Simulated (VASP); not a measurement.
# EuMn3 (Pm-3m) in VASP: further runs

Runs on EuMn3. Level: PBEsol. Tasks: single point.

All numbers are computed with VASP 6.6.1; they aren't measurements. Logs are shortened: lines on timing, memory, paths and dates and some standing lists are left out, and cuts for length are marked.

## Step 1: The cell of the first run

It takes space group Pm-3m (No. 221, cubic). The conventional cell has a = 4.077 Å, b = 4.077 Å, c = 4.077 Å, α = 90.00°, β = 90.00°, γ = 90.00°. Eu (site symmetry m-3m) has 12 Mn at 2.88 Å within 3.8 Å. Within 3.8 Å of Mn (site symmetry 4/mmm) lie 4 Eu at 2.88 Å and 8 Mn at 2.88 Å.

## Step 2: Single point, PBEsol, collinear spin, ferrimagnetic start (16.95 Å³/atom)

INCAR

```
SYSTEM = EuMn3
ALGO = Normal ; EDIFF = 1E-6
ENCUT = 520 ; GGA = PS
ISIF = 2 ; ISMEAR = 0
ISPIN = 2 ; LASPH = .True.
LCHARG = .False. ; LMAXMIX = 6
LORBIT = 11 ; LREAL = .False.
LWAVE = .False. ; MAGMOM = 7.09 -3.67 -3.67 -3.67
NBANDS = 40 ; NELM = 150
PREC = Accurate ; SIGMA = 0.05
```

KPOINTS

```
k-points
0
Gamma
  8 8 8
  0 0 0
```

POSCAR

```
EuMn3
1.0
    4.0772642195      0.0000000000      0.0000000000
    0.0000000000      4.0772642195      0.0000000000
    0.0000000000      0.0000000000      4.0772642195
Eu Mn
1 3
Direct
    0.0000000000      0.0000000000      0.0000000000
    0.0000000000      0.5000000000      0.5000000000
    0.5000000000      0.5000000000      0.0000000000
    0.5000000000      0.0000000000      0.5000000000
```

Potentials or basis: VASP PAW PBE potentials, release 64 (Eu, Mn_pv).

Launch:

```sh
> cat potpaw_PBE.64/Eu/POTCAR potpaw_PBE.64/Mn_pv/POTCAR > POTCAR
> mpirun -np 1 vasp_std > vasp.out
```

OUTCAR:

```text
SYSTEM = EuMn3
   EDIFF = 1E-6
   ENCUT = 520
   GGA = PS
   ISIF = 2
   ISMEAR = 0
   ISPIN = 2
   LASPH = .True.
   LORBIT = 11
   LREAL = .False.
   NELM = 150
   PREC = Accurate

 ion  position               nearest neighbor table
   1  0.000  0.000  0.000-   2 2.88   3 2.88   4 2.88   2 2.88   4 2.88   2 2.88   3 2.88   2 2.88
                             3 2.88   4 2.88   4 2.88   3 2.88
   2  0.000  0.500  0.500-   1 2.88   3 2.88   4 2.88   1 2.88   3 2.88   1 2.88   4 2.88   1 2.88
                             3 2.88   4 2.88   3 2.88   4 2.88
   3  0.500  0.500  0.000-   1 2.88   2 2.88   4 2.88   2 2.88   4 2.88   1 2.88   4 2.88   4 2.88
                             1 2.88   2 2.88   2 2.88   1 2.88
   4  0.500  0.000  0.500-   1 2.88   2 2.88   3 2.88   1 2.88   3 2.88   2 2.88   3 2.88   3 2.88
                             1 2.88   2 2.88   1 2.88   2 2.88

  LATTYP: Found a simple cubic cell.
 ALAT       =     4.0772642195

  Lattice vectors:

 A1 = (   4.0772642195,   0.0000000000,   0.0000000000)
 A2 = (   0.0000000000,   4.0772642195,   0.0000000000)
 A3 = (   0.0000000000,   0.0000000000,   4.0772642195)

Analysis of symmetry for initial positions (statically):
=====================================================================
 Subroutine PRICEL returns:
 Original cell was already a primitive cell.

 Routine SETGRP: Setting up the symmetry group for a
 simple cubic supercell.

 Subroutine GETGRP returns: Found 48 space group operations
 (whereof 48 operations were pure point group operations)
 out of a pool of 48 trial point group operations.

The static configuration has the point symmetry O_h .

Analysis of symmetry for dynamics (positions and initial velocities):
=====================================================================
 Subroutine PRICEL returns:
 Original cell was already a primitive cell.

 Routine SETGRP: Setting up the symmetry group for a
 simple cubic supercell.

 Subroutine GETGRP returns: Found 48 space group operations
 (whereof 48 operations were pure point group operations)
 out of a pool of 48 trial point group operations.

The dynamic configuration has the point symmetry O_h .

Analysis of structural, dynamic, and magnetic symmetry:
=====================================================================
 Subroutine PRICEL returns:
 Original cell was already a primitive cell.

 Routine SETGRP: Setting up the symmetry group for a
 simple cubic supercell.

 Subroutine GETGRP returns: Found 48 space group operations
 (whereof 48 operations were pure point group operations)
 out of a pool of 48 trial point group operations.

The overall configuration has the point symmetry O_h .

 Subroutine INISYM returns: Found 48 space group operations
 (whereof 48 operations are pure point group operations),
 and found     1 'primitive' translations

----------------------------------------------------------------------------------------

                                     Primitive cell

  volume of cell :      67.7808

  direct lattice vectors                    reciprocal lattice vectors
     4.077264219  0.000000000  0.000000000     0.245262496  0.000000000  0.000000000
     0.000000000  4.077264219  0.000000000     0.000000000  0.245262496  0.000000000
     0.000000000  0.000000000  4.077264219     0.000000000  0.000000000  0.245262496

  length of vectors
     4.077264219  4.077264219  4.077264219     0.245262496  0.245262496  0.245262496

  position of ions in fractional coordinates (direct lattice)
     0.000000000  0.000000000  0.000000000
     0.000000000  0.500000000  0.500000000
     0.500000000  0.500000000  0.000000000
     0.500000000  0.000000000  0.500000000

  ion indices of the primitive-cell ions
   primitive index   ion index
                 1           1
                 2           2
                 3           3
                 4           4

----------------------------------------------------------------------------------------

 KPOINTS: k-points

Automatic generation of k-mesh.
 Grid dimensions read from file:
 generate k-points for:    8    8    8

 Generating k-lattice:

  Cartesian coordinates                     Fractional coordinates (reciprocal lattice)
     0.030657812  0.000000000  0.000000000     0.125000000  0.000000000  0.000000000
     0.000000000  0.030657812  0.000000000     0.000000000  0.125000000  0.000000000
     0.000000000  0.000000000  0.030657812     0.000000000  0.000000000  0.125000000

  Length of vectors
     0.030657812  0.030657812  0.030657812

  Shift w.r.t. Gamma in fractional coordinates (k-lattice)
     0.000000000  0.000000000  0.000000000

 Subroutine IBZKPT returns following result:
 ===========================================

 Found     35 irreducible k-points:

 Following reciprocal coordinates:
            Coordinates               Weight
  0.000000  0.000000  0.000000      1.000000
  0.125000  0.000000  0.000000      6.000000
  0.250000  0.000000  0.000000      6.000000
  0.375000  0.000000  0.000000      6.000000
  0.500000  0.000000  0.000000      3.000000
  0.125000  0.125000  0.000000     12.000000
[... 16 lines left out ...]
  0.375000  0.375000  0.125000     24.000000
  0.500000  0.375000  0.125000     24.000000
 [... further k-points ...]
   k-points           NKPTS =     35   k-points in BZ     NKDIM =     35   number of bands    NBANDS=     40
   number of dos      NEDOS =    301   number of ions     NIONS =      4
   total plane-waves  NPLWV =  27000
   dimension x,y,z NGX =    30 NGY =   30 NGZ =   30
   dimension x,y,z NGXF=    60 NGYF=   60 NGZF=   60
   ions per type =               1   3
   NGX,Y,Z   is equivalent  to a cutoff of  12.23, 12.23, 12.23 a.u.
   NGXF,Y,Z  is equivalent  to a cutoff of  24.46, 24.46, 24.46 a.u.
 SYSTEM =  EuMn3
   PREC   = accura    normal or accurate (medium, high low for compatibility)
   ISTART =      0    job   : 0-new  1-cont  2-samecut
   ICHARG =      2    charge: 1-file 2-atom 10-const
   ISPIN  =      2    spin polarized calculation?
   LNONCOLLINEAR =      F non collinear calculations
   LSORBIT =      F    spin-orbit coupling
   LASPH  =      T    aspherical Exc in radial PAW
   ENCUT  =  520.0 eV  38.22 Ry    6.18 a.u.   7.58  7.58  7.58*2*pi/ulx,y,z
   NELM   =    150;   NELMIN=  2; NELMDL= -5     # of ELM steps
   EDIFF  = 0.1E-05   stopping-criterion for ELM
   LREAL  =      F    real-space projection
   EDIFFG = 0.1E-04   stopping-criterion for IOM
   NSW    =      0    number of steps for IOM
   IBRION =     -1    ionic relax: 0-MD 1-quasi-New 2-CG
   NFREE  =      0    steps in history (QN), initial steepest desc. (CG)
   ISIF   =      2    stress and relaxation
   ISYM   =      2    0-nonsym 1-usesym 2-fastsym
   POTIM  = 0.5000    time-step for ionic-motion
   TEBEG  =    0.0;   TEEND  =   0.0 temperature during run
   PSTRESS=    0.0 pullay stress
   NELECT =      56.0000    total number of electrons
   NUPDOWN=      -1.0000    fix difference up-down
   EMIN   =  10.00;   EMAX   =-10.00  energy-range for DOS
   EFERMI =   0.00;   METHOD = LEGACY
   ISMEAR =     0;   SIGMA  =   0.05  broadening in eV -4-tet -1-fermi 0-gaus
   EFERMI_NEDOS =   21; number of points for ismear=-14 and -15
   IALGO  =     38    algorithm
   IMIX   =      4    mixing-type and parameters
     AMIX     =   0.40;   BMIX     =  1.00
     AMIX_MAG =   1.60;   BMIX_MAG =  1.00
  volume/ion in A,a.u.               =      16.95       114.35
  Fermi-wavevector in a.u.,A,eV,Ry     =   1.536156  2.902914 32.106691  2.359775
  Thomas-Fermi vector in A             =   2.642844
   LORBIT       =     11    0 simple, 1 ext, 2 COOP (PROOUT), +10 PAW based schemes
   GGA     = PS    functional components
   LHFCALC =     F    Hartree Fock is set to
   AEXX    =    0.0000 exact exchange contribution
   IVDW    =     0    specifies the selected vdW correction
   LEPSILON=     F    determine dielectric tensor
   LRPA    =     F    only Hartree local field effects (RPA)
 spin polarized calculation
 Gauss-broadening in eV      SIGMA  =   0.05
  energy-cutoff  :      520.00
  volume of cell :       67.78
 maximum number of plane-waves:      1856
   NGX = 15   NGY = 15   NGZ = 15

 number of electron      56.0000049 magnetization      -3.5464871

 Free energy of the ion-electron system (eV)
  ---------------------------------------------------
  ext. energy  EPLUGINS =         0.00000000
  ---------------------------------------------------
  free energy    TOTEN  =       -38.64512314 eV

  energy without entropy =      -38.64029975  energy(sigma->0) =      -38.64271145

 E-fermi :   6.0815     XC(G=0): -12.0630

 val. band max:        6.0775778734   @ k =   0.3750   0.3750   0.2500
 cond. band min:       6.1059452911   @ k =   0.2500   0.0000   0.0000
 fundamental gap:      0.0283674177
 Fermi energy:         6.0815488796

 spin component 1

 k-point     1 :       0.0000    0.0000    0.0000
  band No.  band energies     occupation
      1     -39.6689      1.00000
      2     -39.6689      1.00000
      3     -39.6689      1.00000
      4     -39.6223      1.00000
      5     -39.6223      1.00000
      6     -39.6223      1.00000
[... 32 lines left out ...]
     39       9.4540      0.00000
[... 988 lines left out ...]
     39       9.5967      0.00000
     40       9.8353      0.00000

 [... further k-points ...]

 spin component 2

 k-point     1 :       0.0000    0.0000    0.0000
  band No.  band energies     occupation
      1     -43.1369      1.00000
      2     -43.1369      1.00000
      3     -43.1369      1.00000
      4     -43.0938      1.00000
      5     -43.0938      1.00000
      6     -43.0938      1.00000
[... 32 lines left out ...]
     39      10.4791      0.00000
[... 988 lines left out ...]
     39       9.9658      0.00000
     40      10.0149      0.00000

 [... further k-points ...]
[... 5 lines left out ...]
  --------------------------------------------------------------------------------------
  -------------------------------------------------------------------------------------
  Total       -1.1680253     -1.1680253     -1.1680253     -0.0000000     -0.0000000     -0.0000000
  in kB      -27.6093561    -27.6093561    -27.6093561     -0.0000000     -0.0000000     -0.0000000
  external PRESSURE =     -27.6093561 kB  Pullay stress =       0.0000000 kB

 VOLUME and BASIS-vectors are now :
 -----------------------------------------------------------------------------
  energy-cutoff  :      520.00
  volume of cell :       67.78
      direct lattice vectors                 reciprocal lattice vectors
     4.077264219  0.000000000  0.000000000     0.245262496  0.000000000  0.000000000
     0.000000000  4.077264219  0.000000000     0.000000000  0.245262496  0.000000000
     0.000000000  0.000000000  4.077264219     0.000000000  0.000000000  0.245262496

 POSITION                                       TOTAL-FORCE (eV/Angst)
 -----------------------------------------------------------------------------------
      0.00000      0.00000      0.00000         0.000000      0.000000      0.000000
      0.00000      2.03863      2.03863         0.000000      0.000000      0.000000
      2.03863      2.03863      0.00000         0.000000      0.000000      0.000000
      2.03863      0.00000      2.03863         0.000000      0.000000      0.000000
 -----------------------------------------------------------------------------------
    total drift:                                0.000000      0.000000     -0.000000

  FREE ENERGIE OF THE ION-ELECTRON SYSTEM (eV)
  ---------------------------------------------------
  free  energy   TOTEN  =       -38.6451231381 eV

  energy  without entropy=      -38.6402997522  energy(sigma->0) =      -38.64271145

 total charge

# of ion       s       p       d       f       tot
--------------------------------------------------
    1        2.105   5.649   0.799   6.354  14.905
    2        0.349   6.198   5.021   0.000  11.568
    3        0.349   6.198   5.021   0.000  11.568
    4        0.349   6.198   5.021   0.000  11.568
--------------------------------------------------
tot          3.150  24.242  15.863   6.354  49.609

 magnetization (x)

# of ion       s       p       d       f       tot
--------------------------------------------------
    1        0.014  -0.101   0.263   6.243   6.420
    2       -0.001  -0.007  -3.304   0.000  -3.312
    3       -0.001  -0.007  -3.304   0.000  -3.312
    4       -0.001  -0.007  -3.304   0.000  -3.312
--------------------------------------------------
tot          0.013  -0.123  -9.650   6.243  -3.517
```

It took 9.7 min on 1 thread of Intel Xeon 8481C, shared host; peak memory 0.31 GiB.

Results:

* Free energy: -38.6451 eV
* Pressure: -2.8 GPa
* Net moment: -3.55 μB per cell
* Site moments: Eu +6.42; Mn -3.31 μB
* Valence electrons inside the program's atomic spheres: Eu 14.90; Mn 11.57

Levels at points of the mesh, in eV from the Fermi level:
Spin up:
```
           k point  band 24  band 25  band 26  band 27  band 28  band 29  band 30  band 31
(0.00, 0.00, 0.00)    -0.75    -0.75    -0.75    -0.69     0.96     0.96     0.96     2.20
(0.50, 0.00, 0.00)    -0.43    -0.43    -0.22    -0.19     0.08     0.42     0.42     1.24
(0.50, 0.50, 0.00)    -0.70    -0.27    -0.27     0.18     0.37     0.42     0.48     0.48
(0.50, 0.50, 0.50)    -0.76     0.31     0.61     0.61     0.61     1.05     1.05     1.05
```
Spin down:
| k point | band 28 | band 29 | band 30 | band 31 | band 32 | band 33 |
| --- | --- | --- | --- | --- | --- | --- |
| (0.00, 0.00, 0.00) | -0.45 | -0.45 | 2.35 | 2.35 | 2.35 | 2.98 |
| (0.50, 0.00, 0.00) | -1.50 | -1.05 | -0.44 | 2.01 | 2.01 | 2.55 |
| (0.50, 0.50, 0.00) | -1.55 | -1.22 | -0.99 | 1.17 | 1.17 | 3.16 |
| (0.50, 0.50, 0.50) | -0.65 | -0.65 | 1.73 | 1.73 | 1.73 | 1.85 |

Caveat: the PAW data sets were made with another functional, which shifts forces and pressure a little; spin-orbit coupling is left out, which moves the levels of the heavy elements; semilocal functionals describe open f shells poorly, which spoils levels, moments and volumes.

## Step 3: Single point, PBEsol, collinear spin, ferromagnetic start

This run uses another cell than the first one, of 18.13 Å³/atom.

INCAR

```
  PREC = Accurate
  ENCUT = 520
  EDIFF = 1E-7
  ISMEAR = 0
  SIGMA = 0.05
  LREAL = False
  LASPH = True
  NELM = 150
  ALGO = Normal
  ISIF = 2
  LWAVE = False
  LCHARG = True
  ISPIN = 2
  MAGMOM = 7 3.5 3.5 3.5
  LORBIT = 11
  LMAXMIX = 6
  GGA = PS
  LELF = True
  LVHAR = True
  NBANDS = 40
```

KPOINTS

```
Automatic mesh
0
Gamma
  8 8 8
```

POSCAR

```
EuMn3
1.0
    4.1701588501      0.0000000000      0.0000000000
    0.0000000000      4.1701588501      0.0000000000
    0.0000000000      0.0000000000      4.1701588501
Eu Mn
1 3
Direct
    0.0000000000      0.0000000000      0.0000000000
    0.0000000000      0.5000000000      0.5000000000
    0.5000000000      0.5000000000      0.0000000000
    0.5000000000      0.0000000000      0.5000000000
```

Potentials or basis: VASP PAW PBE potentials, release 64 (Eu, Mn_pv).

Launch:

```sh
> cat potpaw_PBE.64/Eu/POTCAR potpaw_PBE.64/Mn_pv/POTCAR > POTCAR
> mpirun -np 1 vasp_std > vasp.out
```

It took 8.5 min on 1 thread of Intel Xeon 8481C, shared host; peak memory 0.33 GiB.

Results (log left out):

* Free energy: -37.6668 eV
* Pressure: -5.2 GPa
* Net moment: 16.76 μB per cell
* Site moments: Eu +6.31; Mn +3.28 μB
* Valence electrons inside the program's atomic spheres: Eu 14.85; Mn 11.52

Levels at points of the mesh, in eV from the Fermi level:
Spin up:
| k point | band 34 | band 35 | band 36 | band 37 | band 38 | band 39 |
| --- | --- | --- | --- | --- | --- | --- |
| (0.00, 0.00, 0.00) | -0.25 | -0.25 | -0.14 | 2.42 | 2.42 | 2.57 |
| (0.50, 0.00, 0.00) | -0.06 | -0.06 | -0.06 | -0.03 | 1.53 | 1.53 |
| (0.50, 0.50, 0.00) | -0.08 | -0.08 | -0.04 | 0.03 | 0.89 | 0.89 |
| (0.50, 0.50, 0.50) | -0.21 | -0.21 | 0.35 | 1.33 | 1.33 | 1.33 |
Spin down:
| k point | band 16 | band 17 | band 18 | band 19 | band 20 | band 21 | band 22 | band 23 | band 24 | band 25 |
| --- | --- | --- | --- | --- | --- | --- | --- | --- | --- | --- |
| (0.00, 0.00, 0.00) | -2.31 | -1.06 | -0.95 | -0.95 | -0.95 | 1.10 | 1.10 | 1.10 | 2.22 | 2.22 |
| (0.50, 0.00, 0.00) | -1.32 | -0.47 | -0.21 | -0.14 | -0.14 | 0.18 | 0.36 | 0.36 | 1.14 | 1.33 |
| (0.50, 0.50, 0.00) | -1.18 | -1.18 | -0.25 | 0.02 | 0.02 | 0.20 | 0.20 | 0.70 | 0.70 | 0.87 |
| (0.50, 0.50, 0.50) | -2.51 | -0.77 | -0.20 | 0.65 | 0.65 | 0.65 | 1.23 | 1.23 | 1.23 | 1.35 |

Caveat: the cell stands under tension; the PAW data sets were made with another functional, which shifts forces and pressure a little; spin-orbit coupling is left out, which moves the levels of the heavy elements; semilocal functionals describe open f shells poorly, which spoils levels, moments and volumes.
